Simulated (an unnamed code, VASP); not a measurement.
Two plane-wave programs on Al24H2O37

```
Al O H
1.0
     9.51800    0.00000    0.00000
    -4.75900    8.24283    0.00000
     0.00000    0.00000   21.50635
Al O H
24 37 2
Cartesian
  0.0000 0.0000 4.6652
  2.3955 1.3733 6.5267
  -0.0103 -0.0078 7.7041
  2.3795 1.3738 2.5000
  0.0000 2.7476 4.1760
  -0.0039 2.7628 6.7985
  -2.3795 4.1214 4.6652
  0.0177 5.4854 6.5635
  -2.3851 4.1231 7.7615
  0.0000 5.4952 2.5000
  -2.3795 6.8690 4.1760
  -2.3794 6.8677 6.8294
  4.7590 0.0000 4.6652
  7.1304 1.3776 6.5711
  4.7625 0.0034 7.7831
  7.1385 1.3738 2.5000
  4.7590 2.7476 4.1760
  4.7355 2.7585 6.8211
  2.3795 4.1214 4.6652
  4.7361 5.4853 6.5548
  2.4140 4.1926 8.1915
  4.7590 5.4952 2.5000
  2.3795 6.8690 4.1760
  2.3758 6.8533 6.8139
  1.4574 0.0000 3.3380
  -0.7287 1.2621 3.3380
  1.6508 2.8593 3.3380
  3.8668 1.4453 7.7148
  1.5843 2.6606 7.7055
  1.6887 0.0580 7.7048
  -1.4954 2.7613 5.5591
  0.7347 1.4533 5.5587
  0.7386 4.0147 5.5384
  -0.9221 4.1214 3.3380
  -3.1082 5.3836 3.3380
  -0.7287 6.9807 3.3380
  1.5060 5.5560 7.7011
  -0.8071 6.7564 7.7183
  -0.6829 4.1570 7.7354
  -3.8723 6.8887 5.5637
  -1.6476 5.5689 5.5633
  -1.6256 8.1431 5.5479
  6.2164 0.0000 3.3380
  4.0303 1.2621 3.3380
  6.4098 2.8593 3.3380
  8.6506 1.4603 7.7197
  6.3144 2.6376 7.7154
  6.4567 0.0367 7.7177
  3.2786 2.7448 5.5294
  5.4899 1.4487 5.5583
  5.5119 4.0298 5.5521
  3.8369 4.1214 3.3380
  1.6508 5.3836 3.3380
  4.0303 6.9807 3.3380
  6.2488 5.5692 7.7156
  3.9377 6.7454 7.7211
  4.0480 4.1678 7.6962
  0.8917 6.8836 5.5525
  3.1129 5.5980 5.5193
  3.1465 8.1633 5.5707
  1.9558 3.4631 9.8571
  1.1731 3.8788 10.2517
  1.5813 2.7026 8.9960
```

Alike in both runs: task single point; functional PBEsol; k mesh 1 × 1 × 1; occupations gaussian, width 0.03 eV; no spin polarisation.

|  | VASP | unnamed code |
| --- | --- | --- |
| version | VASP 6.6.1 | unnamed code |
| potentials or method | VASP PAW PBE potentials, release 64 (Al, O, H) | scalar-relativistic, plane waves, PAW |
| plane-wave cutoff (eV) | 520 | 420 |
| valence electrons in the cell | 296 | 296 |

|  | VASP | unnamed code | unnamed code less VASP |
| --- | --- | --- | --- |
| rms of the force components (eV/Å) | 1.184 | 1.189 | +0.0052 |

VASP's potentials were made for PBE, not for PBEsol.

Time and hardware:

|  | VASP | unnamed code |
| --- | --- | --- |
| wall time | not given | 1.8 s |
| run on | 1 core | 4 threads |
| processor | virtual AMD Turin | AMD EPYC 7R13 (Zen 3) |
| GPUs | none | 1 NVIDIA H100 GPU |
| launch command | `mpirun -np 1 vasp_gam > vasp.out` | not recorded |

Each run was timed once on a host shared with other jobs, which can slow it. A time includes anything else that the run computed. The unnamed code was a development build.
